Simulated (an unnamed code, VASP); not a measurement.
# PbO in VASP and in the unnamed code

```
Pb O
1.0
     3.90855    0.00000    0.00000
     0.00000    3.90855    0.00000
     0.00000    0.00000    4.90773
Pb O
2 2
Cartesian
  1.9543 0.0000 3.7299
  0.0000 1.9543 1.1779
  1.9543 1.9543 0.0000
  0.0000 0.0000 0.0000
```

Alike in both runs: task single point; functional PBE; k mesh 7 × 7 × 6; occupations fermi-dirac, width 0.05 eV; non-collinear spin, spin-orbit coupling.

|  | VASP | unnamed code |
| --- | --- | --- |
| version | VASP 6.6.1 | unnamed code |
| potentials or method | VASP PAW PBE potentials, release 64 (Pb_d, O) | unnamed-code PAW |
| plane-wave cutoff (eV) | 600 | 420 |
| valence electrons in the cell | 40 | 40 |

The unnamed code gave:

| Quantity | Value |
| --- | --- |
| pressure (GPa) | 8.9 |
| traceless stress, the component that is largest in VASP (GPa) | -1.16 |
| rms of the force components (eV/Å) | 0.363 |

Q: What did VASP give for the same quantities?

A: Pressure (GPa): 9.0; traceless stress, the component that is largest in VASP (GPa): -1.28; rms of the force components (eV/Å): 0.379.

Atom by atom the forces differ by 0.017 eV/Å (rms over components).

Noted on the unnamed code's run: odd divisions of the mesh miss points on the zone boundary, where band edges often lie, so the gap on the mesh can be too wide.

Cost of the runs:

|  | VASP | unnamed code |
| --- | --- | --- |
| wall time | not given | 22 s |
| run on | 1 core | 2 threads |
| processor | Intel Xeon Platinum 8488C (Sapphire Rapids) | Arm Neoverse N1 |
| launch command | `mpirun -np 1 vasp_ncl > vasp.out` | `dft run input.yaml --threads 2 --pin off --max-ram 5120MiB --backend cpu --events-out ev --progress --plain --runs-dir out` |

Each time is that of a single run on a shared host, so it is rough. A run may also have computed things that aren't shown. The unnamed code was a development build. These times show the scale of the cost.
